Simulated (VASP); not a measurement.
# Pt in VASP: relaxation of the atoms with PBE+D3(BJ)

Aim: the relaxation of the atoms of Pt with PBE+D3(BJ).

All numbers are computed with VASP 6.6.1; they aren't measurements. Logs are shortened: lines on timing, memory, paths and dates and some standing lists are left out, and cuts for length are marked.

## Step 1: The cell of the first run

The cell holds a slab with vacuum, 16 atoms: a = 5.556 Å, b = 5.556 Å, c = 21.893 Å, α = 90.00°, β = 90.00°, γ = 90.00°.

## Step 2: Relaxation of the atoms, PBE+D3(BJ)

INCAR

```
SYSTEM = Pt
PREC = Accurate
ENCUT = 520
EDIFF = 1E-6
ISMEAR = 0
SIGMA = 0.1
LREAL = Auto
LASPH = .TRUE.
NELM = 80
ALGO = Normal
ISIF = 2
LWAVE = .FALSE.
LCHARG = .FALSE.
LDIPOL = .TRUE.
IDIPOL = 3
DIPOL = 0.5 0.5 0.500
GGA = PE
IVDW = 12
IBRION = 2
NSW = 90
EDIFFG = -0.03
LUSENCCL = .FALSE.
```

KPOINTS

```
Automatic mesh
0
G
  4 4 1
  0 0 0
```

POSCAR

```
Pt
1.0
    5.5557316924      0.0000000000      0.0000000000
    0.0000000000      5.5557316924      0.0000000000
    0.0000000000      0.0000000000     21.8927433312
Pt
16
Selective dynamics
Direct
    0.2500000000      0.2500000000      0.3654178866  F F F
    0.2500000000      0.7500000000      0.3654178866  F F F
    0.7500000000      0.2500000000      0.3654178866  F F F
    0.7500000000      0.7500000000      0.3654178866  F F F
    0.5000000000      0.5000000000      0.4551392955  F F F
    0.5000000000      0.0000000000      0.4551392955  F F F
    0.0000000000      0.5000000000      0.4551392955  F F F
    0.0000000000      0.0000000000      0.4551392955  F F F
    0.7500000000      0.7500000000      0.5448607045  T T T
    0.7500000000      0.2500000000      0.5448607045  T T T
    0.2500000000      0.7500000000      0.5448607045  T T T
    0.2500000000      0.2500000000      0.5448607045  T T T
    0.0000000000      0.0000000000      0.6345821134  T T T
    0.0000000000      0.5000000000      0.6345821134  T T T
    0.5000000000      0.0000000000      0.6345821134  T T T
    0.5000000000      0.5000000000      0.6345821134  T T T
```

Potentials or basis: VASP PAW PBE potentials, release 64 (Pt).

On the command line:

```
> cat potpaw_PBE.64/Pt/POTCAR > POTCAR
> mpirun -np 1 vasp_std > vasp.out
```

OUTCAR:

```text
SYSTEM = Pt
   PREC = Accurate
   ENCUT = 520
   EDIFF = 1E-6
   ISMEAR = 0
   LREAL = Auto
   LASPH = .TRUE.
   NELM = 80
   ISIF = 2
   GGA = PE
   IVDW = 12
   IBRION = 2
   NSW = 90
   EDIFFG = -0.03
 IVDW          = 12

 ion  position               nearest neighbor table
   1  0.250  0.250  0.365-   5 2.78   6 2.78   7 2.78   8 2.78   2 2.78   3 2.78   2 2.78   3 2.78

   2  0.250  0.750  0.365-   5 2.78   6 2.78   7 2.78   8 2.78   1 2.78   4 2.78   1 2.78   4 2.78

   3  0.750  0.250  0.365-   5 2.78   6 2.78   7 2.78   8 2.78   1 2.78   4 2.78   4 2.78   1 2.78
[... 23 lines left out ...]
  15  0.500  0.000  0.635-   9 2.78  10 2.78  11 2.78  12 2.78  13 2.78  16 2.78  16 2.78  13 2.78

  16  0.500  0.500  0.635-   9 2.78  10 2.78  11 2.78  12 2.78  14 2.78  15 2.78  15 2.78  14 2.78

  LATTYP: Found a simple tetragonal cell.
 ALAT       =     5.5557316924
 C/A-ratio  =     3.9405688653

  Lattice vectors:

 A1 = (   5.5557316924,   0.0000000000,   0.0000000000)
 A2 = (   0.0000000000,   5.5557316924,   0.0000000000)
 A3 = (   0.0000000000,   0.0000000000,  21.8927433312)

Analysis of symmetry for initial positions (statically):
=====================================================================
 Subroutine PRICEL returns following result:

  LATTYP: Found a simple tetragonal cell.
 ALAT       =     2.7778658462
 C/A-ratio  =     7.8811377307

  Lattice vectors:

 A1 = (   2.7778658462,   0.0000000000,   0.0000000000)
 A2 = (   0.0000000000,   2.7778658462,   0.0000000000)
 A3 = (   0.0000000000,   0.0000000000,  21.8927433312)

   4 primitive cells build up your supercell.

 Routine SETGRP: Setting up the symmetry group for a
 simple tetragonal supercell.

 Subroutine GETGRP returns: Found 16 space group operations
 (whereof  8 operations were pure point group operations)
 out of a pool of 16 trial point group operations.

The static configuration has the point symmetry C_4v.
 The point group associated with its full space group is D_4h.

Analysis of symmetry for dynamics (positions and initial velocities):
=====================================================================
 Subroutine PRICEL returns following result:

  LATTYP: Found a simple tetragonal cell.
 ALAT       =     2.7778658462
 C/A-ratio  =     7.8811377307

  Lattice vectors:

 A1 = (   2.7778658462,   0.0000000000,   0.0000000000)
 A2 = (   0.0000000000,   2.7778658462,   0.0000000000)
 A3 = (   0.0000000000,   0.0000000000,  21.8927433312)

   4 primitive cells build up your supercell.

 Routine SETGRP: Setting up the symmetry group for a
 simple tetragonal supercell.

 Subroutine GETGRP returns: Found 16 space group operations
 (whereof  8 operations were pure point group operations)
 out of a pool of 16 trial point group operations.

The dynamic configuration has the point symmetry C_4v.
 The point group associated with its full space group is D_4h.

Analysis of constrained symmetry for selective dynamics:
=====================================================================
 Subroutine PRICEL returns following result:

  LATTYP: Found a simple tetragonal cell.
 ALAT       =     2.7778658462
 C/A-ratio  =     7.8811377307

  Lattice vectors:

 A1 = (   2.7778658462,   0.0000000000,   0.0000000000)
 A2 = (   0.0000000000,   2.7778658462,   0.0000000000)
 A3 = (   0.0000000000,   0.0000000000,  21.8927433312)

   4 primitive cells build up your supercell.

 Routine SETGRP: Setting up the symmetry group for a
 simple tetragonal supercell.

 Subroutine GETGRP returns: Found  8 space group operations
 (whereof  8 operations were pure point group operations)
 out of a pool of 16 trial point group operations.

The constrained configuration has the point symmetry C_4v.

 Subroutine INISYM returns: Found  8 space group operations
 (whereof  8 operations are pure point group operations),
 and found     4 'primitive' translations

----------------------------------------------------------------------------------------

                                     Primitive cell

  volume of cell :     168.9362

  direct lattice vectors                    reciprocal lattice vectors
     2.777865846  0.000000000  0.000000000     0.359988587  0.000000000  0.000000000
     0.000000000  2.777865846  0.000000000     0.000000000  0.359988587  0.000000000
     0.000000000  0.000000000 21.892743331     0.000000000  0.000000000  0.045677236

  length of vectors
     2.777865846  2.777865846 21.892743331     0.359988587  0.359988587  0.045677236

  position of ions in fractional coordinates (direct lattice)
     0.500000000  0.500000000  0.365417887
     0.000000000  0.000000000  0.455139295
     0.500000000  0.500000000  0.544860705
     0.000000000  0.000000000  0.634582113

  ion indices of the primitive-cell ions
   primitive index   ion index
                 1           1
                 2           5
                 3          12
                 4          13

----------------------------------------------------------------------------------------

 KPOINTS: Automatic mesh

Automatic generation of k-mesh.
 Grid dimensions read from file:
 generate k-points for:    4    4    1

 Generating k-lattice:

  Cartesian coordinates                     Fractional coordinates (reciprocal lattice)
     0.044998573  0.000000000  0.000000000     0.250000000  0.000000000  0.000000000
     0.000000000  0.044998573  0.000000000     0.000000000  0.250000000  0.000000000
     0.000000000  0.000000000  0.045677236     0.000000000  0.000000000  1.000000000

  Length of vectors
     0.044998573  0.044998573  0.045677236

  Shift w.r.t. Gamma in fractional coordinates (k-lattice)
     0.000000000  0.000000000  0.000000000

 Subroutine IBZKPT returns following result:
 ===========================================

 Found      6 irreducible k-points:

 Following reciprocal coordinates:
            Coordinates               Weight
  0.000000  0.000000  0.000000      1.000000
  0.250000  0.000000  0.000000      4.000000
  0.500000  0.000000  0.000000      2.000000
  0.250000  0.250000  0.000000      4.000000
  0.500000  0.250000  0.000000      4.000000
  0.500000  0.500000  0.000000      1.000000
   k-points           NKPTS =      6   k-points in BZ     NKDIM =      6   number of bands    NBANDS=     96
   number of dos      NEDOS =    301   number of ions     NIONS =     16
   total plane-waves  NPLWV = 296352
   dimension x,y,z NGX =    42 NGY =   42 NGZ =  168
   dimension x,y,z NGXF=    84 NGYF=   84 NGZF=  336
   ions per type =              16
   NGX,Y,Z   is equivalent  to a cutoff of  12.57, 12.57, 12.76 a.u.
   NGXF,Y,Z  is equivalent  to a cutoff of  25.14, 25.14, 25.51 a.u.
 SYSTEM =  Pt
   PREC   = accura    normal or accurate (medium, high low for compatibility)
   ISTART =      0    job   : 0-new  1-cont  2-samecut
   ICHARG =      2    charge: 1-file 2-atom 10-const
   ISPIN  =      1    spin polarized calculation?
   LNONCOLLINEAR =      F non collinear calculations
   LSORBIT =      F    spin-orbit coupling
   LASPH  =      T    aspherical Exc in radial PAW
   ENCUT  =  520.0 eV  38.22 Ry    6.18 a.u.  10.33 10.33 40.71*2*pi/ulx,y,z
   NELM   =     80;   NELMIN=  2; NELMDL= -5     # of ELM steps
   EDIFF  = 0.1E-05   stopping-criterion for ELM
   LREAL  =      T    real-space projection
   EDIFFG = -.3E-01   stopping-criterion for IOM
   NSW    =     90    number of steps for IOM
   IBRION =      2    ionic relax: 0-MD 1-quasi-New 2-CG
   NFREE  =      1    steps in history (QN), initial steepest desc. (CG)
   ISIF   =      2    stress and relaxation
   ISYM   =      2    0-nonsym 1-usesym 2-fastsym
   POTIM  = 0.5000    time-step for ionic-motion
   TEBEG  =    0.0;   TEEND  =   0.0 temperature during run
   PSTRESS=    0.0 pullay stress
   NELECT =     160.0000    total number of electrons
   NUPDOWN=      -1.0000    fix difference up-down
   EMIN   =  10.00;   EMAX   =-10.00  energy-range for DOS
   EFERMI =   0.00;   METHOD = LEGACY
   ISMEAR =     0;   SIGMA  =   0.10  broadening in eV -4-tet -1-fermi 0-gaus
   EFERMI_NEDOS =   21; number of points for ismear=-14 and -15
   IALGO  =     38    algorithm
   IMIX   =      4    mixing-type and parameters
     AMIX     =   0.40;   BMIX     =  1.00
     AMIX_MAG =   1.60;   BMIX_MAG =  1.00
  volume/ion in A,a.u.               =      42.23       285.01
  Fermi-wavevector in a.u.,A,eV,Ry     =   1.012793  1.913901 13.956165  1.025749
  Thomas-Fermi vector in A             =   2.145923
   LORBIT       =      0    0 simple, 1 ext, 2 COOP (PROOUT), +10 PAW based schemes
   GGA     = PE    functional components
   LHFCALC =     F    Hartree Fock is set to
   AEXX    =    0.0000 exact exchange contribution
   IVDW    =    12    specifies the selected vdW correction
   LEPSILON=     F    determine dielectric tensor
   LRPA    =     F    only Hartree local field effects (RPA)
 conjugate gradient relaxation of ions
 non-spin polarized calculation
 Gauss-broadening in eV      SIGMA  =   0.10
  energy-cutoff  :      520.00
  volume of cell :      675.74
 maximum number of plane-waves:     18252
 NGX is ok and might be reduce to    42

--------------------------------------- Ionic step        1  -------------------------------------------

 number of electron     160.0000024 magnetization

 Free energy of the ion-electron system (eV)
  ---------------------------------------------------
  ext. energy  EPLUGINS =         0.00000000
  ---------------------------------------------------
  free energy    TOTEN  =       -90.48100921 eV

  energy without entropy =      -90.34290148  energy(sigma->0) =      -90.41195534

------------------------ aborting loop because EDIFF is reached ----------------------------------------

 Edisp (eV)   -8.71584

 E8    (eV) :    -4.1578
[... 309 lines left out ...]
  FREE ENERGIE OF THE ION-ELECTRON SYSTEM (eV)
  ---------------------------------------------------
  free  energy   TOTEN  =       -99.2459359223 eV

  energy  without entropy=      -99.1256416549  energy(sigma->0) =      -99.18578879

 dipolmoment           0.000000      0.000000      0.000574 electrons x Angstroem

--------------------------------------- Ionic step        7  -------------------------------------------

 number of electron     160.0000027 magnetization

 dipolmoment           0.000000      0.000000     -0.001692 electrons x Angstroem

 Free energy of the ion-electron system (eV)
  ---------------------------------------------------
  ext. energy  EPLUGINS =         0.00000000
  ---------------------------------------------------
  free energy    TOTEN  =       -90.46089262 eV

  energy without entropy =      -90.33798440  energy(sigma->0) =      -90.39943851

 E-fermi :   0.4114     XC(G=0):  -5.6813

 val. band max:        0.3741550478   @ k =   0.2500   0.0000   0.0000
 cond. band min:       0.4543583173   @ k =   0.2500   0.2500   0.0000
 fundamental gap:      0.0802032695
 Fermi energy:         0.4114074408

 k-point     1 :       0.0000    0.0000    0.0000
  band No.  band energies     occupation
      1      -9.1009      2.00000
      2      -7.2710      2.00000
      3      -6.4776      2.00000
      4      -6.4776      2.00000
      5      -6.4438      2.00000
      6      -6.4438      2.00000
[... 559 lines left out ...]
     91       2.3574      0.00000
     92       2.3574      0.00000
 [bands above 92 left out]

------------------------ aborting loop because EDIFF is reached ----------------------------------------

 vacuum level on the upper side and lower side of the slab       (xc-potential included)        -0.084        -0.055

 Edisp (eV)   -8.78640

 E8    (eV) :    -4.1943

  FORCE on cell =-STRESS in cart. coord.  units (eV):
  Direction    XX          YY          ZZ          XY          YZ          ZX
  --------------------------------------------------------------------------------------
  -------------------------------------------------------------------------------------
  Total     -10.96148   -10.96148    -3.08803     0.00000    -0.00000     0.00000
  in kB     -25.98945   -25.98945    -7.32165     0.00000    -0.00000     0.00000
  external pressure =      -19.77 kB  Pullay stress =        0.00 kB
[... 31 lines left out ...]
  FREE ENERGIE OF THE ION-ELECTRON SYSTEM (eV)
  ---------------------------------------------------
  free  energy   TOTEN  =       -99.2472886933 eV

  energy  without entropy=      -99.1243804794  energy(sigma->0) =      -99.18583459

 reached required accuracy - stopping structural energy minimisation

 vacuum level on the upper side and lower side of the slab         5.880         5.908
```

It took 11 min on 1 × NVIDIA H100 80GB with 1 thread of Intel Xeon Platinum 8481C at 2.70GHz (Sapphire Rapids), shared host; peak memory 1.6 GiB.

What came out:

```
Free energy                : -99.2473 eV
Energy gained by relaxing  : 3.2 meV/atom
Ionic steps                : 7
Band gap on the k mesh     : zero (bands 80 and 81 overlap by 0.54 eV)
Dispersion energy per atom : -0.549 eV
```

The path:
| step | energy change (eV) | largest force on free atoms (eV/Å) | pressure (GPa) |
| --- | --- | --- | --- |
| 1 | 0.0000 | 0.3574 | -2.90 |
| 2 | -0.0205 | 0.1943 | -2.70 |
| 3 | -0.0244 | 0.1870 | -2.58 |
| 4 | -0.0334 | 0.1505 | -2.46 |
| 5 | -0.0445 | 0.0845 | -2.24 |
| 6 | -0.0491 | 0.0769 | -1.81 |
| 7 | -0.0504 | 0.0063 | -1.98 |

Final structure:
```yaml
crystal:
  lattice:
    - [5.55573, 0.00000, 0.00000]
    - [0.00000, 5.55573, 0.00000]
    - [0.00000, 0.00000, 21.89274]
  atoms:
    - { symbol: Pt, position: [0.25000, 0.25000, 0.36542] }
    - { symbol: Pt, position: [0.25000, 0.75000, 0.36542] }
    - { symbol: Pt, position: [0.75000, 0.25000, 0.36542] }
    - { symbol: Pt, position: [0.75000, 0.75000, 0.36542] }
    - { symbol: Pt, position: [0.50000, 0.50000, 0.45514] }
    - { symbol: Pt, position: [0.50000, 0.00000, 0.45514] }
    - { symbol: Pt, position: [0.00000, 0.50000, 0.45514] }
    - { symbol: Pt, position: [0.00000, 0.00000, 0.45514] }
    - { symbol: Pt, position: [0.75000, 0.75000, 0.54359] }
    - { symbol: Pt, position: [0.75000, 0.25000, 0.54359] }
    - { symbol: Pt, position: [0.25000, 0.75000, 0.54359] }
    - { symbol: Pt, position: [0.25000, 0.25000, 0.54359] }
    - { symbol: Pt, position: [0.00000, 0.00000, 0.63114] }
    - { symbol: Pt, position: [0.00000, 0.50000, 0.63114] }
    - { symbol: Pt, position: [0.50000, 0.00000, 0.63114] }
    - { symbol: Pt, position: [0.50000, 0.50000, 0.63114] }
```

Caveat: spin-orbit coupling is left out, which moves the levels of the heavy elements.

The gap in the log of VASP goes by the Fermi energy; the results here count the filled bands.